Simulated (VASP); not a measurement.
Set up this calculation in VASP 6.6.1, as the native input.

```
Task                   : relaxation of cell and atoms
Functional             : PBE
Potentials or basis    : VASP PAW PBE potentials, release 64 (Ca_sv, Ge_d)
Cutoff                 : 600 eV
k mesh                 : 3 × 3 × 4
Occupations            : gaussian, width 0.1 eV
Spin                   : no spin polarisation
Dipole correction      : no
Further INCAR settings : ALGO = Fast; EDIFF = 1e-06; IBRION = 2; EDIFFG = -0.04; NSW = 90; ISIF = 3
```

The structure of Ca4Ge3 lies in POSCAR:

```
Ca4Ge3
1.0
    6.0049179500      0.0000000000      0.0000000000
   -3.0024589700      5.2004114900      0.0000000000
    0.0000000000      0.0000000000      5.9610255000
Ca Ge
4 3
Direct
    0.0000000000      0.0000000000      0.2603348200
    0.0000000000      0.0000000000      0.7396651800
    0.3333333300      0.6666666700      0.5000000000
    0.6666666700      0.3333333300      0.5000000000
    0.0000000000      0.5000000000      0.0000000000
    0.5000000000      0.0000000000      0.0000000000
    0.5000000000      0.5000000000      0.0000000000
```

The cell was generated, and may not be a known phase.

The input as run:

INCAR

```
SYSTEM = Ca4Ge3
ALGO     = Fast           ! electronic algorithm
EDIFF    = 1E-6           ! SCF threshold, eV
EDIFFG   = -0.04          ! ionic threshold
ENCUT    = 600            ! plane-wave cutoff, eV
GGA      = PE             ! functional
IBRION   = 2              ! ionic algorithm
ISIF     = 3              ! what is computed and relaxed
ISMEAR   = 0              ! smearing method
LASPH    = .True.         ! aspherical terms in the spheres
LCHARG   = .False.        ! write CHGCAR
LREAL    = .False.        ! projectors in reciprocal space
LWAVE    = .False.        ! write WAVECAR
NELM     = 100            ! most SCF steps
NSW      = 90             ! ionic steps
PREC     = Accurate       ! precision mode
SIGMA    = 0.1            ! smearing width, eV
```

KPOINTS

```
k-points
0
Gamma
  3 3 4
  0 0 0
```

Potentials or basis: VASP PAW PBE potentials, release 64 (Ca_sv, Ge_d).

The run is started by

```sh
$ cat potpaw_PBE.64/Ca_sv/POTCAR potpaw_PBE.64/Ge_d/POTCAR > POTCAR
$ mpirun -np 1 vasp_std > vasp.out
```

It gave:

| Item | Value |
| --- | --- |
| Relaxed volume | 26.18 Å³/atom |
| Relaxed cell | a = 5.973 Å, b = 5.973 Å, c = 5.930 Å, α = 90.00°, β = 90.00°, γ = 120.00° |
| Space group after relaxing (to 0.1 Å) | P6/mmm (No. 191) |
| Energy gained by relaxing | 52.4 meV/atom |
| Ionic steps | 5 |
| Pressure after relaxing | 0.0 GPa |
| Largest force after relaxing | 0.010 eV/Å |
| Band gap on the k mesh | zero (bands 41 and 42 overlap by 0.98 eV) |

Caveat: the k points lie up to 0.40 Å⁻¹ apart in the final cell, too coarse for converged energies and pressures of a metal.

Wall time 29 min on 1 thread of Oxide Virtual Turin-like Processor (shared host), peak memory 0.35 GiB.
